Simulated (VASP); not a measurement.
Crystal: BeTe5.

```
Be Te
1.0
     6.50898    0.00000    0.00000
    -3.25449    5.63694    0.00000
     0.00000    0.00000    6.51116
Be Te
1 5
Direct
  0.00000 0.00000 0.50000
  0.50000 0.00000 0.50000
  0.00000 0.50000 0.50000
  0.50000 0.50000 0.50000
  0.33333 0.66667 0.14175
  0.66667 0.33333 0.85825
```

The cell was generated, and may not be a known phase.

```yaml
Program: VASP 6.6.1
Task: relaxation of cell and atoms
Functional: PBE
Potentials_or_basis: VASP PAW PBE potentials, release 64 (Be, Te)
Cutoff: 600 eV
k_mesh: 6 × 6 × 6
Occupations: gaussian, width 0.1 eV
Spin: no spin polarisation
```

At the start: pressure -0.5 GPa; volume 39.82 Å³/atom.

Question: Where does the relaxation end?

Answer: Over 13 steps the energy falls by 10.2 meV/atom and the volume is 39.95 Å³/atom (+0.3 %); space group P-3m1 (No. 164, to 0.1 Å) before and after.

Step by step:
| step | energy change (eV) | largest force (eV/Å) | pressure (GPa) | volume (Å³) |
| --- | --- | --- | --- | --- |
| 1 | 0.0000 | 0.2273 | -0.49 | 238.90 |
| 2 | -0.0484 | 0.0931 | -0.14 | 234.68 |
| 3 | -0.0572 | 0.0101 | 0.12 | 232.13 |
| 4 | -0.0572 | 0.0055 | 0.14 | 231.99 |
| 5 | -0.0576 | 0.0652 | -0.04 | 233.13 |
| 6 | -0.0576 | 0.0490 | 0.00 | 232.87 |
| 7 | -0.0579 | 0.0456 | 0.01 | 233.10 |
| 8 | -0.0586 | 0.0343 | 0.00 | 233.79 |
| 9 | -0.0596 | 0.0117 | -0.02 | 235.19 |
| 10 | -0.0602 | 0.0353 | -0.03 | 237.99 |
| 11 | -0.0604 | 0.0314 | -0.03 | 238.17 |
| 12 | -0.0609 | 0.0199 | -0.03 | 238.68 |
| 13 | -0.0612 | 0.0026 | -0.02 | 239.71 |

Final structure:
```xyz
6
Lattice="6.3631 0.0000 0.0000 -3.1816 5.5106 0.0000 0.0000 0.0000 6.8363" Properties=species:S:1:pos:R:3 pbc="T T T"
Be   -3.1816    5.5106    3.4181
Te    3.1816    0.0000    3.4181
Te   -1.5908    2.7553    3.4181
Te    1.5908    2.7553    3.4181
Te    0.0000    3.6737    1.0243
Te    3.1816    1.8369    5.8120
```

Run time: the PBE cell relaxation behind this (6 atoms in its input) took 15 min of wall time on one MPI rank of AMD EPYC 9R45 (Zen 5). Command: `mpirun -np 1 vasp_std > vasp.out`. The host was shared with other jobs.
